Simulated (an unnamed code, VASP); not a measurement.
# SnGe2: VASP beside the unnamed code

Contents of INCAR:

```
PREC = Accurate
ENCUT = 600
EDIFF = 1E-7
ISMEAR = 0
SIGMA = 0.1
LREAL = F
LASPH = T
NELM = 60
ALGO = Normal
ISIF = 3
LWAVE = F
LCHARG = F
GGA = PE
IBRION = 2
NSW = 90
EDIFFG = -0.04
```

File KPOINTS:

```
regular mesh
0
Gamma
  6 6 4
```

File POSCAR:

```
SnGe2
1.0
    3.9463223700      0.0000000000      0.0000000000
   -1.9731611800      3.4176154200      0.0000000000
    0.0000000000      0.0000000000      4.4098586100
Sn Ge
1 2
Direct
    0.0000000000      0.0000000000      0.0000000000
    0.3333333300      0.6666666700      0.5000000000
    0.6666666700      0.3333333300      0.5000000000
```

Input for the unnamed code:

```yaml
crystal:
  lattice:
    - [3.94632237, 0.0, 0.0]
    - [-1.97316118, 3.41761542, 0.0]
    - [0.0, 0.0, 4.40985861]
  atoms:
    - { symbol: Sn, position: [0.0, 0.0, 0.0] }
    - { symbol: Ge, position: [0.33333333, 0.66666667, 0.5] }
    - { symbol: Ge, position: [0.66666667, 0.33333333, 0.5] }
basis:
  ecutwfc: 420
kpoints:
  mp_grid: { grid: [6, 6, 4] }
hamiltonian:
  xc: pbe
scf:
  occupations: { method: gaussian, width: 0.1 }
  lower_state_search: "off"
output:
  forces: true
  stress: true
  eigenvalues: true
relax:
  adjacent_minimum: "off"
  f_tol: 0.04
  max_steps: 70
  cell: { stress_tol: 0.4 }
```

Change from the starting cell: species swapped into the ScB2 type (P6/mmm, No. 191).

Alike in both runs: task relaxation of cell and atoms; functional PBE; k mesh 6 × 6 × 4; occupations gaussian, width 0.1 eV; no spin polarisation.

```csv
,VASP,unnamed code
version,VASP 6.6.1,unnamed code
potentials or method,"VASP PAW PBE potentials, release 64 (Sn_d, Ge_d)","scalar-relativistic, plane waves, PAW"
plane-wave cutoff (eV),600,420
valence electrons in the cell,42,42
```

The unnamed code gave:

* gap on the k mesh at the Fermi level, each at its own relaxed structure (eV): none
* relaxed volume (Å³/atom): 23.30
* relaxed length of the cell vector where the two differ most in proportion (Å): 4.592

Which values does VASP return?

gap on the k mesh at the Fermi level, each at its own relaxed structure (eV): none; relaxed volume (Å³/atom): 23.24; relaxed length of the cell vector where the two differ most in proportion (Å): 4.587.

A gap of «none» marks a metal or a gap that the smearing closes.

Noted on VASP's run: the volume moved by over 15 %.

Run times:

- unnamed code: 73 s of wall time on 1 thread of an Intel Xeon at 2.5 GHz (Skylake/Cascade Lake), started by `dft run input.yaml --threads 1 --pin off --max-ram 2560MiB --backend cpu --events-out ev --progress --plain --runs-dir out`.

Each run was timed once on a host shared with other jobs, which can slow it. The unnamed code's time covers its whole relaxation, of 16 steps. The unnamed code was a development build.
